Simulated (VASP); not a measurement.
Write the native input for VASP 6.6.1 that does the following.

| Item | Value |
| --- | --- |
| Task | relaxation of cell and atoms |
| Functional | LDA |
| Potentials or basis | VASP PAW LDA potentials, release 64 (Cd, S) |
| Cutoff | 600 eV |
| k mesh | 10 × 10 × 6 |
| Occupations | fermi-dirac, width 0.1 eV |
| Spin | no spin polarisation |
| Target pressure | 10 GPa |
| Dipole correction | no |
| Further INCAR settings | ALGO = Normal; EDIFF = 1e-06; IBRION = 2; EDIFFG = -0.03; NSW = 80; ISIF = 3 |

The structure of Cd2S lies in POSCAR:

```
Cd2S
1.0
    3.9626700000      0.0000000000      0.0000000000
   -1.9813350000      3.4317728868      0.0000000000
    0.0000000000      0.0000000000      5.8091920000
Cd S
2 1
Direct
    0.6666666667      0.3333333333      0.5787350000
    0.3333333333      0.6666666667      0.9327170000
    0.3333333333      0.6666666667      0.3657050000
```

One way to write it, as run:

INCAR

```
  PREC = Accurate
  ENCUT = 600
  EDIFF = 1E-6
  ISMEAR = -1
  SIGMA = 0.1
  LREAL = F
  LASPH = T
  NELM = 60
  ALGO = Normal
  ISIF = 3
  LWAVE = F
  LCHARG = F
  GGA = CA
  IBRION = 2
  NSW = 80
  EDIFFG = -0.03
  PSTRESS = 100.0
```

KPOINTS

```
regular mesh
0
Gamma
  10 10 6
```

Potentials or basis: VASP PAW LDA potentials, release 64 (Cd, S).

Command:

```sh
$ cat potpaw_LDA.64/Cd/POTCAR potpaw_LDA.64/S/POTCAR > POTCAR
$ mpirun -np 1 vasp_std > vasp.out
```

It gave:

```json
{
  "Relaxed volume": "20.12 Å³/atom",
  "Relaxed cell": "a = 3.510 Å, b = 3.510 Å, c = 5.659 Å, α = 90.00°, β = 90.00°, γ = 120.00°",
  "Space group after relaxing (to 0.1 Å)": "P3m1 (No. 156)",
  "Energy change on relaxing (the run minimises the enthalpy)": "+49.7 meV/atom",
  "Ionic steps": "14",
  "Pressure after relaxing": "9.8 GPa",
  "Largest force after relaxing": "0.013 eV/Å",
  "Band gap on the k mesh": "zero (bands 15 and 16 overlap by 0.17 eV)"
}
```

Caveat: the cell is relaxed towards a set pressure, so the run minimises the enthalpy, not the energy; the volume moved by over 15 % at a fixed basis, so the end points are rough; semilocal functionals underestimate gaps, and a narrow one can read as zero.

Run time: 18 min on 1 thread of Intel Xeon 8259CL, on a shared host, peak memory 0.28 GiB.
